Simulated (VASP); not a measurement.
The system is CoSi.

```
CELL_PARAMETERS angstrom
4.43800 0.00000 0.00000
0.00000 4.43800 0.00000
0.00000 0.00000 4.43800
ATOMIC_POSITIONS crystal
Co 0.14000 0.14000 0.14000
Co 0.36000 0.86000 0.64000
Co 0.64000 0.36000 0.86000
Co 0.86000 0.64000 0.36000
Si 0.84300 0.84300 0.84300
Si 0.65700 0.15700 0.34300
Si 0.34300 0.65700 0.15700
Si 0.15700 0.34300 0.65700
```

```yaml
Program: VASP 6.6.1
Task: relaxation of cell and atoms
Functional: PBEsol
Potentials_or_basis: VASP PAW PBE potentials, release 64 (Co, Si)
Cutoff: 600 eV
k_mesh: 10 × 10 × 10
Occupations: gaussian, width 0.02 eV
Spin: no spin polarisation
```

At the start: pressure -7.1 GPa; volume 10.93 Å³/atom.

Problem. How do energy, volume and symmetry change on relaxing?

Solution. Over 11 steps the energy falls by 11.6 meV/atom and the volume is 10.55 Å³/atom (-3.4 %); space group P2_13 (No. 198, to 0.1 Å) before and after.

The path:
```
step  energy change (eV)  largest force (eV/Å)  pressure (GPa)  volume (Å³)
   1              0.0000                0.2440           -7.06        87.41
   2              0.0239                0.4055           10.31        81.46
   3             -0.0676                0.3229            0.34        84.58
   4             -0.0828                0.2028            0.25        84.49
   5             -0.0924                0.0498            0.23        84.33
   6             -0.0925                0.0493            0.22        84.33
   7             -0.0926                0.0053           -0.41        84.54
   8             -0.0927                0.0212           -0.17        84.46
   9             -0.0928                0.0061            0.07        84.37
  10             -0.0928                0.0013            0.04        84.39
  11             -0.0928                0.0019            0.01        84.40
```

Final structure:
```cif
data_structure
_symmetry_space_group_name_H-M 'P 1'
_symmetry_Int_Tables_number 1
_cell_length_a 4.3864
_cell_length_b 4.3864
_cell_length_c 4.3864
_cell_angle_alpha 90.000
_cell_angle_beta 90.000
_cell_angle_gamma 90.000
_cell_volume 84.40
loop_
_atom_site_label
_atom_site_type_symbol
_atom_site_fract_x
_atom_site_fract_y
_atom_site_fract_z
_atom_site_occupancy
Co1 Co 0.14575 0.14575 0.14575 1
Co2 Co 0.35425 0.85425 0.64575 1
Co3 Co 0.64575 0.35425 0.85425 1
Co4 Co 0.85425 0.64575 0.35425 1
Si1 Si 0.84331 0.84331 0.84331 1
Si2 Si 0.65669 0.15669 0.34331 1
Si3 Si 0.34331 0.65669 0.15669 1
Si4 Si 0.15669 0.34331 0.65669 1
```

Caveat: the PAW data sets were made with another functional, which shifts forces and pressure a little.

Run time: the PBEsol cell relaxation behind this (8 atoms in its input) needed 41 min on one MPI rank of virtual AMD Turin. The command was `mpirun -np 1 vasp_std > vasp.out`. The host was shared, so the time is rough.
